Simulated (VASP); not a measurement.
Al2BN3:

```
Al B N
1.0
    -1.60230    1.60230    6.79800
     1.60230   -1.60230    6.79800
     1.60230    1.60230   -6.79800
Al B N
2 1 3
Direct
  0.66667 0.66667 0.00000
  0.33333 0.33333 0.00000
  0.00000 0.00000 0.00000
  0.41667 0.91667 0.50000
  0.08333 0.58333 0.50000
  0.75000 0.25000 0.50000
```

| Item | Value |
| --- | --- |
| Program | VASP 6.6.1 |
| Task | relaxation of cell and atoms |
| Functional | PBE |
| Potentials or basis | VASP PAW PBE potentials, release 64 (Al, B, N) |
| Cutoff | 600 eV |
| k mesh | 8 × 8 × 8 |
| Occupations | gaussian, width 0.1 eV |
| Spin | no spin polarisation |

At the start: pressure -31.5 GPa; volume 11.64 Å³/atom.

Question: How do energy, volume and symmetry change on relaxing?

Answer: Over 11 steps the energy falls by 447.9 meV/atom and the volume is 8.98 Å³/atom (-22.8 %); space group I-4m2 (No. 119, to 0.1 Å) before and after.

The path:
| step | energy change (eV) | largest force (eV/Å) | pressure (GPa) | volume (Å³) |
| --- | --- | --- | --- | --- |
| 1 | 0.0000 | 2.2182 | -31.54 | 69.81 |
| 2 | -1.8621 | 2.8602 | 30.43 | 49.13 |
| 3 | -2.1825 | 2.8822 | 5.37 | 53.73 |
| 4 | -2.5993 | 1.2328 | 4.84 | 52.88 |
| 5 | -2.6108 | 1.2182 | 4.60 | 52.99 |
| 6 | -2.6404 | 1.1533 | -3.03 | 54.68 |
| 7 | -2.6762 | 0.1756 | -0.01 | 53.96 |
| 8 | -2.6853 | 0.0558 | -0.59 | 54.05 |
| 9 | -2.6867 | 0.0983 | -0.93 | 54.11 |
| 10 | -2.6871 | 0.0669 | 0.70 | 53.74 |
| 11 | -2.6876 | 0.0237 | -0.03 | 53.90 |

Final structure:
```cif
data_structure
_symmetry_space_group_name_H-M 'P 1'
_symmetry_Int_Tables_number 1
_cell_length_a 6.7020
_cell_length_b 6.7020
_cell_length_c 6.7020
_cell_angle_alpha 154.950
_cell_angle_beta 154.950
_cell_angle_gamma 35.720
_cell_volume 53.90
loop_
_atom_site_label
_atom_site_type_symbol
_atom_site_fract_x
_atom_site_fract_y
_atom_site_fract_z
_atom_site_occupancy
Al1 Al 0.65875 0.65875 0.00000 1
Al2 Al 0.34125 0.34125 0.00000 1
B1 B 0.00000 0.00000 0.00000 1
N1 N 0.43297 0.93297 0.50000 1
N2 N 0.06703 0.56703 0.50000 1
N3 N 0.75000 0.25000 0.50000 1
```

Caveat: the volume moved by over 15 % at a fixed basis, so the end points are rough.

Cost: the PBE cell relaxation behind this (6 atoms in its input) took 17 min (wall time) on one MPI rank of Intel Xeon 6975P-C (Granite Rapids). The command was `mpirun -np 1 vasp_std > vasp.out`. The host was shared with other jobs.
